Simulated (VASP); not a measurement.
# Si5P (P-6m2) in VASP: notebook

Si5P is run at these levels: PBE; tasks: single point.

Program: VASP 6.6.1. These are calculated values, not measurements. Logs are shortened: lines on timing, memory, paths and dates and some standing lists are left out, and cuts for length are marked.

## Step 1: The cell of the first run

Symmetry: P-6m2, No. 187, hexagonal system. Conventional cell: a = 3.424 Å, b = 3.424 Å, c = 9.423 Å, α = 90.00°, β = 90.00°, γ = 120.00°. Within 3.5 Å of Si (site symmetry 3m) lie 13 Si at 2.50 to 3.42 Å and 1 P at 3.19 Å. Si (site symmetry -6m2) has 14 Si at 2.50 to 3.42 Å within 3.5 Å. Si (site symmetry 3m) has 3 P at 2.53 Å and 11 Si at 2.55 to 3.42 Å within 3.5 Å. P (site symmetry -6m2) has 8 Si at 2.53 to 3.19 Å and 6 P at 3.42 Å within 3.5 Å.

The cell was generated, and may not be a known phase.

## Step 2: Single point, PBE

Contents of INCAR:

```
PREC = Accurate
ENCUT = 500
EDIFF = 1E-6
ISMEAR = 0
SIGMA = 0.1
LREAL = F
LASPH = T
NELM = 120
ALGO = Normal
ISIF = 2
LWAVE = F
LCHARG = F
GGA = PE
NBANDS = 22
GGA_COMPAT = F
```

Contents of KPOINTS:

```
Automatic mesh
0
Gamma
  6 6 2
```

Contents of POSCAR:

```
Si5P
1.0
    3.4243031139     -0.0000000031      0.0000000000
   -1.7121515542      2.9655334884      0.0000000000
    0.0000000000      0.0000000000      9.4234233781
Si P
5 1
Direct
    0.6666666667      0.3333333333      0.8384327952
    0.0000000000      0.0000000000      0.0000000000
    0.6666666667      0.3333333333      0.1615672048
    0.0000000000      0.0000000000      0.3326818273
    0.0000000000      0.0000000000      0.6673181727
    0.6666666667      0.3333333333      0.5000000000
```

Potentials or basis: VASP PAW PBE potentials, release 64 (Si, P).

Started as:

```bash
$ cat potpaw_PBE.64/Si/POTCAR potpaw_PBE.64/P/POTCAR > POTCAR
$ mpirun -np 1 vasp_std > vasp.out
```

OUTCAR:

```text
PREC = Accurate
   ENCUT = 500
   EDIFF = 1E-6
   ISMEAR = 0
   LREAL = F
   LASPH = T
   NELM = 120
   ISIF = 2
   GGA = PE

 ion  position               nearest neighbor table
   1  0.667  0.333  0.838-   2 2.50   2 2.50   2 2.50   5 2.55   5 2.55   5 2.55   3 3.05
   2  0.000  0.000  0.000-   1 2.50   3 2.50   1 2.50   3 2.50   1 2.50   3 2.50   4 3.14   5 3.14

   3  0.667  0.333  0.162-   2 2.50   2 2.50   2 2.50   4 2.55   4 2.55   4 2.55   1 3.05
   4  0.000  0.000  0.333-   6 2.53   6 2.53   6 2.53   3 2.55   3 2.55   3 2.55   2 3.14
   5  0.000  0.000  0.667-   6 2.53   6 2.53   6 2.53   1 2.55   1 2.55   1 2.55   2 3.14
   6  0.667  0.333  0.500-   4 2.53   5 2.53   4 2.53   5 2.53   4 2.53   5 2.53

  LATTYP: Found a hexagonal cell.
 ALAT       =     3.4243031139
 C/A-ratio  =     2.7519244251

  Lattice vectors:

 A1 = (   3.4243031139,  -0.0000000031,   0.0000000000)
 A2 = (  -1.7121515542,   2.9655334884,   0.0000000000)
 A3 = (   0.0000000000,   0.0000000000,   9.4234233781)

Analysis of symmetry for initial positions (statically):
=====================================================================
 Subroutine PRICEL returns:
 Original cell was already a primitive cell.

 Routine SETGRP: Setting up the symmetry group for a
 hexagonal supercell.

 Subroutine GETGRP returns: Found 12 space group operations
 (whereof 12 operations were pure point group operations)
 out of a pool of 24 trial point group operations.

The static configuration has the point symmetry D_3h.

Analysis of symmetry for dynamics (positions and initial velocities):
=====================================================================
 Subroutine PRICEL returns:
 Original cell was already a primitive cell.

 Routine SETGRP: Setting up the symmetry group for a
 hexagonal supercell.

 Subroutine GETGRP returns: Found 12 space group operations
 (whereof 12 operations were pure point group operations)
 out of a pool of 24 trial point group operations.

The dynamic configuration has the point symmetry D_3h.

 Subroutine INISYM returns: Found 12 space group operations
 (whereof 12 operations are pure point group operations),
 and found     1 'primitive' translations

----------------------------------------------------------------------------------------

                                     Primitive cell

  volume of cell :      95.6938

  direct lattice vectors                    reciprocal lattice vectors
     3.424303114 -0.000000003  0.000000000     0.292030223  0.168603727  0.000000000
    -1.712151554  2.965533488  0.000000000     0.000000000  0.337207455  0.000000000
     0.000000000  0.000000000  9.423423378     0.000000000  0.000000000  0.106118547

  length of vectors
     3.424303114  3.424303114  9.423423378     0.337207455  0.337207455  0.106118547

  position of ions in fractional coordinates (direct lattice)
     0.666666667  0.333333333  0.838432795
     0.000000000  0.000000000  0.000000000
     0.666666667  0.333333333  0.161567205
     0.000000000  0.000000000  0.332681827
     0.000000000  0.000000000  0.667318173
     0.666666667  0.333333333  0.500000000

  ion indices of the primitive-cell ions
   primitive index   ion index
                 1           1
                 2           2
                 3           3
                 4           4
                 5           5
                 6           6

----------------------------------------------------------------------------------------

 KPOINTS: Automatic mesh

Automatic generation of k-mesh.
 Grid dimensions read from file:
 generate k-points for:    6    6    2

 Generating k-lattice:

  Cartesian coordinates                     Fractional coordinates (reciprocal lattice)
     0.048671704  0.028100621  0.000000000     0.166666667  0.000000000  0.000000000
     0.000000000  0.056201243  0.000000000     0.000000000  0.166666667  0.000000000
     0.000000000  0.000000000  0.053059274     0.000000000  0.000000000  0.500000000

  Length of vectors
     0.056201243  0.056201243  0.053059274

  Shift w.r.t. Gamma in fractional coordinates (k-lattice)
     0.000000000  0.000000000  0.000000000

 Subroutine IBZKPT returns following result:
 ===========================================

 Found     14 irreducible k-points:

 Following reciprocal coordinates:
            Coordinates               Weight
  0.000000  0.000000  0.000000      1.000000
  0.166667  0.000000  0.000000      6.000000
  0.333333  0.000000  0.000000      6.000000
  0.500000  0.000000  0.000000      3.000000
  0.166667  0.166667  0.000000      6.000000
  0.333333  0.166667  0.000000     12.000000
  0.333333  0.333333  0.000000      2.000000
  0.000000  0.000000  0.500000      1.000000
  0.166667  0.000000  0.500000      6.000000
  0.333333  0.000000  0.500000      6.000000
  0.500000  0.000000  0.500000      3.000000
  0.166667  0.166667  0.500000      6.000000
  0.333333  0.166667  0.500000     12.000000
  0.333333  0.333333  0.500000      2.000000
   k-points           NKPTS =     14   k-points in BZ     NKDIM =     14   number of bands    NBANDS=     22
   number of dos      NEDOS =    301   number of ions     NIONS =      6
   total plane-waves  NPLWV =  54880
   dimension x,y,z NGX =    28 NGY =   28 NGZ =   70
   dimension x,y,z NGXF=    56 NGYF=   56 NGZF=  140
   ions per type =               5   1
   NGX,Y,Z   is equivalent  to a cutoff of  13.59, 13.59, 12.35 a.u.
   NGXF,Y,Z  is equivalent  to a cutoff of  27.19, 27.19, 24.70 a.u.
 SYSTEM =  unknown system
   PREC   = accura    normal or accurate (medium, high low for compatibility)
   ISTART =      0    job   : 0-new  1-cont  2-samecut
   ICHARG =      2    charge: 1-file 2-atom 10-const
   ISPIN  =      1    spin polarized calculation?
   LNONCOLLINEAR =      F non collinear calculations
   LSORBIT =      F    spin-orbit coupling
   LASPH  =      T    aspherical Exc in radial PAW
   ENCUT  =  500.0 eV  36.75 Ry    6.06 a.u.   6.24  6.24 17.18*2*pi/ulx,y,z
   NELM   =    120;   NELMIN=  2; NELMDL= -5     # of ELM steps
   EDIFF  = 0.1E-05   stopping-criterion for ELM
   LREAL  =      F    real-space projection
   EDIFFG = 0.1E-04   stopping-criterion for IOM
   NSW    =      0    number of steps for IOM
   IBRION =     -1    ionic relax: 0-MD 1-quasi-New 2-CG
   NFREE  =      0    steps in history (QN), initial steepest desc. (CG)
   ISIF   =      2    stress and relaxation
   ISYM   =      2    0-nonsym 1-usesym 2-fastsym
   POTIM  = 0.5000    time-step for ionic-motion
   TEBEG  =    0.0;   TEEND  =   0.0 temperature during run
   PSTRESS=    0.0 pullay stress
   NELECT =      25.0000    total number of electrons
   NUPDOWN=      -1.0000    fix difference up-down
   EMIN   =  10.00;   EMAX   =-10.00  energy-range for DOS
   EFERMI =   0.00;   METHOD = LEGACY
   ISMEAR =     0;   SIGMA  =   0.10  broadening in eV -4-tet -1-fermi 0-gaus
   EFERMI_NEDOS =   21; number of points for ismear=-14 and -15
   IALGO  =     38    algorithm
   IMIX   =      4    mixing-type and parameters
     AMIX     =   0.40;   BMIX     =  1.00
     AMIX_MAG =   1.60;   BMIX_MAG =  1.00
  volume/ion in A,a.u.               =      15.95       107.63
  Fermi-wavevector in a.u.,A,eV,Ry     =   1.046551  1.977694 14.902030  1.095268
  Thomas-Fermi vector in A             =   2.181394
   LORBIT       =      0    0 simple, 1 ext, 2 COOP (PROOUT), +10 PAW based schemes
   GGA     = PE    functional components
   LHFCALC =     F    Hartree Fock is set to
   AEXX    =    0.0000 exact exchange contribution
   IVDW    =     0    specifies the selected vdW correction
   LEPSILON=     F    determine dielectric tensor
   LRPA    =     F    only Hartree local field effects (RPA)
 non-spin polarized calculation
 Gauss-broadening in eV      SIGMA  =   0.10
  energy-cutoff  :      500.00
  volume of cell :       95.69
 maximum number of plane-waves:      2458
 NGX is ok and might be reduce to    28
   NGX = 13   NGY = 13   NGZ = 35

 number of electron      24.9999999 magnetization

 Free energy of the ion-electron system (eV)
  ---------------------------------------------------
  ext. energy  EPLUGINS =         0.00000000
  ---------------------------------------------------
  free energy    TOTEN  =       -30.38957141 eV

  energy without entropy =      -30.38391753  energy(sigma->0) =      -30.38674447

 E-fermi :   8.6598     XC(G=0): -10.6876

 val. band max:        8.6247504915   @ k =   0.3333   0.3333   0.0000
 cond. band min:       8.7365583765   @ k =   0.3333   0.3333   0.5000
 fundamental gap:      0.1118078850
 Fermi energy:         8.6597683398

 k-point     1 :       0.0000    0.0000    0.0000
  band No.  band energies     occupation
      1      -5.6567      2.00000
      2      -4.0323      2.00000
      3      -3.3098      2.00000
      4       0.9537      2.00000
      5       1.1667      2.00000
      6       7.5548      2.00000
[... 14 lines left out ...]
     21      13.1706      0.00000
     22      13.1706      0.00000

 k-point     2 :       0.1667    0.0000    0.0000
  band No.  band energies     occupation
      1      -5.2428      2.00000
      2      -3.6094      2.00000
      3      -2.8784      2.00000
      4       1.3389      2.00000
      5       1.5825      2.00000
      6       4.9739      2.00000
[... 14 lines left out ...]
     21      13.6926      0.00000
     22      13.9111      0.00000

 k-point     3 :       0.3333    0.0000    0.0000
  band No.  band energies     occupation
      1      -4.0613      2.00000
      2      -2.3880      2.00000
      3      -1.6198      2.00000
      4       1.4052      2.00000
      5       2.6360      2.00000
      6       2.7886      2.00000
[... 14 lines left out ...]
     21      14.0106      0.00000
     22      15.2647      0.00000
[... 226 lines left out ...]
 k-point    13 :       0.3333    0.1667    0.5000
  band No.  band energies     occupation
      1      -2.9730      2.00000
      2      -1.7164      2.00000
      3       0.1144      2.00000
      4       1.1706      2.00000
      5       1.2301      2.00000
      6       1.3205      2.00000
[... 14 lines left out ...]
     21      14.9241      0.00000
     22      15.1259      0.00000

 k-point    14 :       0.3333    0.3333    0.5000
  band No.  band energies     occupation
      1      -2.1294      2.00000
      2      -0.3296      2.00000
      3      -0.1295      2.00000
      4      -0.0562      2.00000
      5       2.2930      2.00000
      6       2.6357      2.00000
[... 14 lines left out ...]
     21      16.2059      0.00000
     22      16.4850      0.00000

------------------------ aborting loop because EDIFF is reached ----------------------------------------

  FORCE on cell =-STRESS in cart. coord.  units (eV):
  Direction    XX          YY          ZZ          XY          YZ          ZX
  --------------------------------------------------------------------------------------
  -------------------------------------------------------------------------------------
  Total        0.0311761      0.0311761      0.1159832      0.0000000     -0.0000000      0.0000000
  in kB        0.5219731      0.5219731      1.9418777      0.0000000     -0.0000000      0.0000000
  external PRESSURE =       0.9952746 kB  Pullay stress =       0.0000000 kB

 VOLUME and BASIS-vectors are now :
 -----------------------------------------------------------------------------
  energy-cutoff  :      500.00
  volume of cell :       95.69
      direct lattice vectors                 reciprocal lattice vectors
     3.424303114 -0.000000003  0.000000000     0.292030223  0.168603727  0.000000000
    -1.712151554  2.965533488  0.000000000     0.000000000  0.337207455  0.000000000
     0.000000000  0.000000000  9.423423378     0.000000000  0.000000000  0.106118547

 POSITION                                       TOTAL-FORCE (eV/Angst)
 -----------------------------------------------------------------------------------
      1.71215      0.98851      7.90091        -0.000000      0.000000      0.032351
      0.00000      0.00000      0.00000        -0.000000      0.000000      0.000000
      1.71215      0.98851      1.52252        -0.000000     -0.000000     -0.032351
      0.00000      0.00000      3.13500        -0.000000      0.000000      0.040728
      0.00000      0.00000      6.28842        -0.000000      0.000000     -0.040728
      1.71215      0.98851      4.71171         0.000000     -0.000000      0.000000
 -----------------------------------------------------------------------------------
    total drift:                               -0.000000      0.000000     -0.000000

  FREE ENERGIE OF THE ION-ELECTRON SYSTEM (eV)
  ---------------------------------------------------
  free  energy   TOTEN  =       -30.3895714123 eV

  energy  without entropy=      -30.3839175296  energy(sigma->0) =      -30.38674447
```

Run time: 49 s. Hardware: 1 thread of Intel Xeon 8481C, shared host; peak memory 0.22 GiB.

What came out:

| Item | Value |
| --- | --- |
| Free energy | -30.3896 eV |
| Pressure | 0.1 GPa |
| Largest force | 0.041 eV/Å |
| Band gap on the k mesh | zero (an odd number of electrons rules out a gap without spin polarisation) |

Forces on the atoms (eV/Å):
```
Si   0.000  0.000  0.032
Si   0.000  0.000  0.000
Si   0.000  0.000 -0.032
Si   0.000  0.000  0.041
Si   0.000  0.000 -0.041
P    0.000  0.000  0.000
```

Caveat: an odd number of electrons without spin polarisation forces a metal; a magnetic or distorted state may lie lower.

## Step 3: Single point, PBE

This run uses another cell than the first one, of 16.48 Å³/atom.

Contents of INCAR:

```
SYSTEM = Si5P
PREC = Accurate ; ENCUT = 500
EDIFF = 1E-6 ; ISMEAR = 0
SIGMA = 0.1 ; LREAL = .False.
LASPH = .True. ; NELM = 120
ALGO = Normal ; ISIF = 2
LWAVE = .False. ; LCHARG = .True.
GGA = PE ; LELF = .True.
LVHAR = .True. ; NBANDS = 22
GGA_COMPAT = .False.
```

Contents of KPOINTS:

```
regular mesh
0
Gamma
  6 6 2
  0 0 0
```

Contents of POSCAR:

```
Si5P
1.0
    3.1803274300      0.0000000000      0.0000000000
   -1.5901637100      2.7542443400      0.0000000000
    0.0000000000      0.0000000000     11.2854217800
Si P
5 1
Direct
    0.6666666700      0.3333333300      0.8263329900
    0.0000000000      0.0000000000      0.0000000000
    0.6666666700      0.3333333300      0.1736670100
    0.0000000000      0.0000000000      0.3485190000
    0.0000000000      0.0000000000      0.6514810000
    0.6666666700      0.3333333300      0.5000000000
```

Potentials or basis: VASP PAW PBE potentials, release 64 (Si, P).

Started as:

```bash
$ cat potpaw_PBE.64/Si/POTCAR potpaw_PBE.64/P/POTCAR > POTCAR
$ mpirun -np 1 vasp_std > vasp.out
```

Wall time 29 s (1 thread of Intel Xeon 8481C, shared host); peak memory 0.2 GiB.

Results (log left out):

```
Free energy            : -29.5255 eV
Pressure               : -6.5 GPa
Largest force          : 0.207 eV/Å
Band gap on the k mesh : zero (an odd number of electrons rules out a gap without spin polarisation)
```

Forces on the atoms (eV/Å):
```
Si   0.000  0.000 -0.150
Si   0.000  0.000  0.000
Si   0.000  0.000  0.150
Si   0.000  0.000  0.207
Si   0.000  0.000 -0.207
P    0.000  0.000  0.000
```

Stress tensor (GPa, compression positive):
```
 -2.64   0.00   0.00
  0.00  -2.64   0.00
  0.00   0.00 -14.09
```

Levels at points of the mesh, in eV from the Fermi level:
```csv
k point,band 9,band 10,band 11,band 12,band 13,band 14,band 15,band 16
"(0.00, 0.00, 0.00)",0.93,3.30,3.48,3.48,3.59,3.90,3.90,4.84
"(0.50, 0.00, 0.00)",-3.60,-3.57,-1.59,-0.81,0.50,0.60,0.91,1.34
"(0.00, 0.00, 0.50)",0.93,0.93,3.31,3.31,4.35,4.35,4.84,4.84
"(0.50, 0.00, 0.50)",-2.96,-2.80,-1.58,-1.22,-1.17,0.24,1.66,1.76
```

Caveat: the k points lie up to 0.38 Å⁻¹ apart, too coarse for converged energies and pressures of a metal; an odd number of electrons without spin polarisation forces a metal; a magnetic or distorted state may lie lower.

The gap in the log of VASP goes by the Fermi energy; the results here count the filled bands.